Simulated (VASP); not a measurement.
# NbC2 (R-3m) in VASP: single point with PBE

Aim: the single point of NbC2 with PBE.

Everything below comes from runs of VASP 6.6.1. Logs are shortened: lines on timing, memory, paths and dates and some standing lists are left out, and cuts for length are marked.

### Step 1. The cell of the first run

The structure is trigonal, space group R-3m (No. 166). Conventional cell: a = 4.315 Å, b = 4.315 Å, c = 5.678 Å, α = 90.00°, β = 90.00°, γ = 120.00°. Within 3.0 Å of Nb (site symmetry -3m) lie 14 C at 2.17 to 2.97 Å. C (site symmetry 3m) has 1 C at 1.34 Å within 1.8 Å.

The cell was generated, and may not be a known phase.

### Step 2. Single point, PBE

The input, INCAR:

```
  ALGO = Normal
  EDIFF = 1E-6
  ENCUT = 600
  GGA = PE
  GGA_COMPAT = False
  ISIF = 2
  ISMEAR = 0
  LASPH = True
  LCHARG = False
  LREAL = False
  LWAVE = False
  NBANDS = 18
  NELM = 120
  PREC = Accurate
  SIGMA = 0.2
```

The input, KPOINTS:

```
k-points
0
Gamma
  5 5 5
```

The input, POSCAR:

```
NbC2
1.0
    2.1576857489      1.2457404479      1.8927155452
   -2.1576857489      1.2457404479      1.8927155452
    0.0000000000     -2.4914808959      1.8927155452
Nb C
1 2
Direct
    0.0000000000      0.0000000000      0.0000000000
    0.6180207912      0.6180207912      0.6180207912
    0.3819792088      0.3819792088      0.3819792088
```

Potentials or basis: VASP PAW PBE potentials, release 64 (Nb_sv, C).

Started as:

```bash
$ cat potpaw_PBE.64/Nb_sv/POTCAR potpaw_PBE.64/C/POTCAR > POTCAR
$ mpirun -np 1 vasp_std > vasp.out
```

OUTCAR:

```text
EDIFF = 1E-6
   ENCUT = 600
   GGA = PE
   ISIF = 2
   ISMEAR = 0
   LASPH = True
   LREAL = False
   NELM = 120
   PREC = Accurate

 ion  position               nearest neighbor table
   1  0.000  0.000  0.000-   2 2.17   3 2.17   2 2.51   3 2.51   2 2.51   2 2.51   3 2.51   3 2.51

   2  0.618  0.618  0.618-   3 1.34   1 2.17   1 2.51   1 2.51   1 2.51
   3  0.382  0.382  0.382-   2 1.34   1 2.17   1 2.51   1 2.51   1 2.51

  LATTYP: Found a trigonal (rhomboedric) cell.
 ALAT       =     3.1288734697
 COS(alpha) =     0.0488908050

  Lattice vectors:

 A1 = (   2.1576857489,   1.2457404479,   1.8927155452)
 A2 = (  -2.1576857489,   1.2457404479,   1.8927155452)
 A3 = (   0.0000000000,  -2.4914808959,   1.8927155452)

Analysis of symmetry for initial positions (statically):
=====================================================================
 Subroutine PRICEL returns:
 Original cell was already a primitive cell.

 Routine SETGRP: Setting up the symmetry group for a
 trigonal (rhombohedral) supercell.

 Subroutine GETGRP returns: Found 12 space group operations
 (whereof 12 operations were pure point group operations)
 out of a pool of 12 trial point group operations.

The static configuration has the point symmetry D_3d.

Analysis of symmetry for dynamics (positions and initial velocities):
=====================================================================
 Subroutine PRICEL returns:
 Original cell was already a primitive cell.

 Routine SETGRP: Setting up the symmetry group for a
 trigonal (rhombohedral) supercell.

 Subroutine GETGRP returns: Found 12 space group operations
 (whereof 12 operations were pure point group operations)
 out of a pool of 12 trial point group operations.

The dynamic configuration has the point symmetry D_3d.

 Subroutine INISYM returns: Found 12 space group operations
 (whereof 12 operations are pure point group operations),
 and found     1 'primitive' translations

----------------------------------------------------------------------------------------

                                     Primitive cell

  volume of cell :      30.5248

  direct lattice vectors                    reciprocal lattice vectors
     2.157685749  1.245740448  1.892715545     0.231729760  0.133789239  0.176113803
    -2.157685749  1.245740448  1.892715545    -0.231729760  0.133789239  0.176113803
     0.000000000 -2.491480896  1.892715545     0.000000000 -0.267578478  0.176113803

  length of vectors
     3.128873470  3.128873470  3.128873470     0.320334690  0.320334690  0.320334690

  position of ions in fractional coordinates (direct lattice)
     0.000000000  0.000000000  0.000000000
     0.618020791  0.618020791  0.618020791
     0.381979209  0.381979209  0.381979209

  ion indices of the primitive-cell ions
   primitive index   ion index
                 1           1
                 2           2
                 3           3

----------------------------------------------------------------------------------------

 KPOINTS: k-points

Automatic generation of k-mesh.
 Grid dimensions read from file:
 generate k-points for:    5    5    5

 Generating k-lattice:

  Cartesian coordinates                     Fractional coordinates (reciprocal lattice)
     0.046345952  0.026757848  0.035222761     0.200000000  0.000000000  0.000000000
    -0.046345952  0.026757848  0.035222761     0.000000000  0.200000000  0.000000000
     0.000000000 -0.053515696  0.035222761     0.000000000  0.000000000  0.200000000

  Length of vectors
     0.064066938  0.064066938  0.064066938

  Shift w.r.t. Gamma in fractional coordinates (k-lattice)
     0.000000000  0.000000000  0.000000000

 Subroutine IBZKPT returns following result:
 ===========================================

 Found     19 irreducible k-points:

 Following reciprocal coordinates:
            Coordinates               Weight
  0.000000  0.000000  0.000000      1.000000
  0.200000 -0.000000  0.000000      6.000000
  0.400000  0.000000  0.000000      6.000000
  0.200000  0.200000  0.000000      6.000000
  0.400000  0.200000  0.000000     12.000000
 -0.400000  0.200000 -0.000000     12.000000
[... 11 lines left out ...]
  0.400000  0.400000  0.400000      2.000000
 -0.400000  0.400000  0.400000      6.000000
   k-points           NKPTS =     19   k-points in BZ     NKDIM =     19   number of bands    NBANDS=     18
   number of dos      NEDOS =    301   number of ions     NIONS =      3
   total plane-waves  NPLWV =  21952
   dimension x,y,z NGX =    28 NGY =   28 NGZ =   28
   dimension x,y,z NGXF=    56 NGYF=   56 NGZF=   56
   ions per type =               1   2
   NGX,Y,Z   is equivalent  to a cutoff of  14.88, 14.88, 14.88 a.u.
   NGXF,Y,Z  is equivalent  to a cutoff of  29.75, 29.75, 29.75 a.u.
 SYSTEM =  unknown system
   PREC   = accura    normal or accurate (medium, high low for compatibility)
   ISTART =      0    job   : 0-new  1-cont  2-samecut
   ICHARG =      2    charge: 1-file 2-atom 10-const
   ISPIN  =      1    spin polarized calculation?
   LNONCOLLINEAR =      F non collinear calculations
   LSORBIT =      F    spin-orbit coupling
   LASPH  =      T    aspherical Exc in radial PAW
   ENCUT  =  600.0 eV  44.10 Ry    6.64 a.u.   6.25  6.25  6.25*2*pi/ulx,y,z
   NELM   =    120;   NELMIN=  2; NELMDL= -5     # of ELM steps
   EDIFF  = 0.1E-05   stopping-criterion for ELM
   LREAL  =      F    real-space projection
   EDIFFG = 0.1E-04   stopping-criterion for IOM
   NSW    =      0    number of steps for IOM
   IBRION =     -1    ionic relax: 0-MD 1-quasi-New 2-CG
   NFREE  =      0    steps in history (QN), initial steepest desc. (CG)
   ISIF   =      2    stress and relaxation
   ISYM   =      2    0-nonsym 1-usesym 2-fastsym
   POTIM  = 0.5000    time-step for ionic-motion
   TEBEG  =    0.0;   TEEND  =   0.0 temperature during run
   PSTRESS=    0.0 pullay stress
   NELECT =      21.0000    total number of electrons
   NUPDOWN=      -1.0000    fix difference up-down
   EMIN   =  10.00;   EMAX   =-10.00  energy-range for DOS
   EFERMI =   0.00;   METHOD = LEGACY
   ISMEAR =     0;   SIGMA  =   0.20  broadening in eV -4-tet -1-fermi 0-gaus
   EFERMI_NEDOS =   21; number of points for ismear=-14 and -15
   IALGO  =     38    algorithm
   IMIX   =      4    mixing-type and parameters
     AMIX     =   0.40;   BMIX     =  1.00
     AMIX_MAG =   1.60;   BMIX_MAG =  1.00
  volume/ion in A,a.u.               =      10.17        68.66
  Fermi-wavevector in a.u.,A,eV,Ry     =   1.445208  2.731048 28.417500  2.088627
  Thomas-Fermi vector in A             =   2.563416
   LORBIT       =      0    0 simple, 1 ext, 2 COOP (PROOUT), +10 PAW based schemes
   GGA     = PE    functional components
   LHFCALC =     F    Hartree Fock is set to
   AEXX    =    0.0000 exact exchange contribution
   IVDW    =     0    specifies the selected vdW correction
   LEPSILON=     F    determine dielectric tensor
   LRPA    =     F    only Hartree local field effects (RPA)
 non-spin polarized calculation
 Gauss-broadening in eV      SIGMA  =   0.20
  energy-cutoff  :      600.00
  volume of cell :       30.52
 maximum number of plane-waves:      1031
 NGX is ok and might be reduce to    28

 number of electron      21.0000001 magnetization

 Free energy of the ion-electron system (eV)
  ---------------------------------------------------
  ext. energy  EPLUGINS =         0.00000000
  ---------------------------------------------------
  free energy    TOTEN  =       -26.79172389 eV

  energy without entropy =      -26.75946252  energy(sigma->0) =      -26.77559321

 E-fermi :  10.8453     XC(G=0): -12.7028

 val. band max:       10.8405821546   @ k =  -0.2000   0.4000   0.2000
 cond. band min:      11.0773913911   @ k =   0.4000   0.2000   0.0000
 fundamental gap:      0.2368092365
 Fermi energy:        10.8453327126

 k-point     1 :       0.0000    0.0000    0.0000
  band No.  band energies     occupation
      1     -44.7047      2.00000
      2     -20.5925      2.00000
      3     -20.5925      2.00000
      4     -20.5710      2.00000
      5      -5.8883      2.00000
      6       4.8248      2.00000
[... 10 lines left out ...]
     17      21.6182      0.00000
     18      23.9907      0.00000

 k-point     2 :       0.2000   -0.0000    0.0000
  band No.  band energies     occupation
      1     -44.6910      2.00000
      2     -20.7582      2.00000
      3     -20.5784      2.00000
      4     -20.5599      2.00000
      5      -5.4853      2.00000
      6       3.2822      2.00000
[... 10 lines left out ...]
     17      20.7372      0.00000
     18      23.9083      0.00000

 k-point     3 :       0.4000    0.0000    0.0000
  band No.  band energies     occupation
      1     -44.6688      2.00000
      2     -21.0270      2.00000
      3     -20.5553      2.00000
      4     -20.5305      2.00000
      5      -4.6883      2.00000
      6       1.3400      2.00000
[... 10 lines left out ...]
     17      20.5075      0.00000
     18      21.9983      0.00000

 k-point     4 :       0.2000    0.2000    0.0000
  band No.  band energies     occupation
      1     -44.6777      2.00000
      2     -20.7463      2.00000
      3     -20.7225      2.00000
      4     -20.5535      2.00000
      5      -5.1940      2.00000
      6       2.7780      2.00000
[... 270 lines left out ...]
      4     -20.6554      2.00000
      5      -4.1661      2.00000
      6       1.6630      2.00000
[... 10 lines left out ...]
     17      20.5058      0.00000
     18      23.3133      0.00000

 k-point    18 :       0.4000    0.4000    0.4000
  band No.  band energies     occupation
      1     -44.6007      2.00000
      2     -20.9177      2.00000
      3     -20.8698      2.00000
      4     -20.8698      2.00000
      5      -3.7158      2.00000
      6       1.5978      2.00000
[... 10 lines left out ...]
     17      19.9838      0.00000
     18      22.1997      0.00000

 k-point    19 :      -0.4000    0.4000    0.4000
  band No.  band energies     occupation
      1     -44.6005      2.00000
      2     -20.9105      2.00000
      3     -20.8804      2.00000
      4     -20.8713      2.00000
      5      -3.6866      2.00000
      6       1.0756      2.00000
[... 10 lines left out ...]
     17      21.1632      0.00000
     18      21.6944      0.00000

------------------------ aborting loop because EDIFF is reached ----------------------------------------

  FORCE on cell =-STRESS in cart. coord.  units (eV):
  Direction    XX          YY          ZZ          XY          YZ          ZX
  --------------------------------------------------------------------------------------
  -------------------------------------------------------------------------------------
  Total       -0.1236768     -0.1236768     -0.0705822      0.0000000      0.0000000      0.0000000
  in kB       -6.4915200     -6.4915200     -3.7047014      0.0000000      0.0000000      0.0000000
  external PRESSURE =      -5.5625805 kB  Pullay stress =       0.0000000 kB

 VOLUME and BASIS-vectors are now :
 -----------------------------------------------------------------------------
  energy-cutoff  :      600.00
  volume of cell :       30.52
      direct lattice vectors                 reciprocal lattice vectors
     2.157685749  1.245740448  1.892715545     0.231729760  0.133789239  0.176113803
    -2.157685749  1.245740448  1.892715545    -0.231729760  0.133789239  0.176113803
     0.000000000 -2.491480896  1.892715545     0.000000000 -0.267578478  0.176113803

 POSITION                                       TOTAL-FORCE (eV/Angst)
 -----------------------------------------------------------------------------------
      0.00000      0.00000      0.00000         0.000000      0.000000      0.000000
      0.00000     -0.00000      3.50921         0.000000     -0.000000      0.091473
      0.00000     -0.00000      2.16893         0.000000      0.000000     -0.091473
 -----------------------------------------------------------------------------------
    total drift:                                0.000000      0.000000      0.000000

  FREE ENERGIE OF THE ION-ELECTRON SYSTEM (eV)
  ---------------------------------------------------
  free  energy   TOTEN  =       -26.7917238910 eV

  energy  without entropy=      -26.7594625191  energy(sigma->0) =      -26.77559321
```

It took 10 s on 1 thread of Intel Xeon 8481C, shared host; peak memory 0.16 GiB.

Results:

```yaml
Free_energy: -26.7917 eV
Pressure: -0.6 GPa
Largest_force: 0.091 eV/Å
Band_gap_on_the_k_mesh: zero (an odd number of electrons rules out a gap without spin polarisation)
```

Forces in eV/Å, atoms in the order of the input:
```
Nb   0.000  0.000  0.000
C    0.000  0.000  0.091
C    0.000  0.000 -0.091
```

Stress tensor (GPa, compression positive):
```
-0.65  0.00  0.00
 0.00 -0.65  0.00
 0.00  0.00 -0.37
```

Caveat: the k points lie up to 0.40 Å⁻¹ apart, too coarse for converged energies and pressures of a metal; an odd number of electrons without spin polarisation forces a metal; a magnetic or distorted state may lie lower.

The gap in the log of VASP goes by the Fermi energy; the results here count the filled bands.